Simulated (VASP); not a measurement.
Input of a VASP 6.6.1 run:

POSCAR

```
Ir
1.0
    0.0000000000      1.9227941108      1.9227941108
    1.9227941108      0.0000000000      1.9227941108
    1.9227941108      1.9227941108      0.0000000000
Ir
1
Direct
    0.0000000000      0.0000000000      0.0000000000
```

Contents of INCAR.step1:

```
ALGO = Normal
EDIFF = 1E-5
ENCUT = 550
GGA = PE
GGA_COMPAT = False
ISMEAR = -1
LASPH = True
LCHARG = False
LREAL = False
LWAVE = True
NBANDS = 10
NELM = 120
PREC = Accurate
SIGMA = 0.1
```

INCAR.step2

```
ALGO = Normal
EDIFF = 1E-6
ENCUT = 550
GGA_COMPAT = False
ISIF = 2
ISMEAR = -1
ISTART = 1
LASPH = True
LCHARG = False
LMIXTAU = True
LREAL = False
LWAVE = False
METAGGA = R2SCAN
NBANDS = 10
NELM = 120
PREC = Accurate
SIGMA = 0.1
```

File KPOINTS:

```
k-points
0
Gamma
  14 14 14
```

Potentials or basis: VASP PAW PBE potentials, release 64 (Ir).

Launch:

```bash
$ cat potpaw_PBE.64/Ir/POTCAR > POTCAR
$ cp INCAR.step1 INCAR
$ mpirun -np 1 vasp_std > vasp.out
$ cp INCAR.step2 INCAR
$ mpirun -np 1 vasp_std > vasp.out
```

(1) Estimate the band gap on the k mesh.

(2) What does it give for the pressure?

Results:

(1) zero (an odd number of electrons rules out a gap without spin polarisation).

(2) 2.5 GPa.

Caveat: the PAW data sets were made with another functional, which shifts forces and pressure a little; spin-orbit coupling is left out, which moves the levels of the heavy elements.

Timing: the r2SCAN single point behind this took 77 s of wall time on one MPI rank of Intel Xeon 8481C. The host was shared, so the time is rough.
